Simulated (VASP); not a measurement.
Be3WN4: single point with PBEsol

Be3WN4:

```
Be W N
1.0
    -2.08724    2.08724    4.15333
     2.08724   -2.08724    4.15333
     2.08724    2.08724   -4.15333
Be W N
3 1 4
Direct
  0.25000 0.75000 0.50000
  0.75000 0.25000 0.50000
  0.50000 0.50000 0.00000
  0.00000 0.00000 0.00000
  0.61152 0.61152 0.48182
  0.87030 0.38848 0.00000
  0.38848 0.87030 0.00000
  0.12970 0.12970 0.51818
```

```json
{"Program": "VASP 6.6.1", "Task": "single point", "Functional": "PBEsol", "Potentials or basis": "VASP PAW PBE potentials, release 64 (Be, W_sv, N)", "Cutoff": "520 eV", "k mesh": "8 × 8 × 8", "Occupations": "gaussian, width 0.02 eV", "Spin": "no spin polarisation", "Dipole correction": "no", "k mesh for the DOS": "12 × 12 × 12", "Occupations for the DOS": "tetrahedron", "Further INCAR settings": "ALGO = Normal; EDIFF = 1e-07; NBANDS = 30"}
```

```
Valence electrons inside the program's atomic spheres : Be 1.11, 1.12 (each value once); W 12.43; N 3.80
```

Levels at points of the mesh, in eV from the valence-band top:
| k point | band 17 | band 18 | band 19 | band 20 | band 21 | band 22 | band 23 | band 24 |
| --- | --- | --- | --- | --- | --- | --- | --- | --- |
| (0.00, 0.00, 0.00) | -1.94 | -1.25 | -0.73 | -0.73 | 3.51 | 3.74 | 4.29 | 5.17 |
| (0.50, 0.00, 0.00) | -1.39 | -1.09 | -0.48 | -0.29 | 3.51 | 3.93 | 4.71 | 5.41 |
| (0.50, 0.50, 0.00) | -1.71 | -1.03 | -0.28 | -0.17 | 3.32 | 3.94 | 5.60 | 6.49 |
| (0.50, 0.50, 0.50) | -1.60 | -1.04 | -0.20 | -0.20 | 3.11 | 3.44 | 4.19 | 4.19 |

It took 18 min on 1 thread of Intel Xeon 8259CL, with other jobs on the host, peak memory 0.42 GiB.

Caveat: spin-orbit coupling is left out, which moves the levels of the heavy elements.
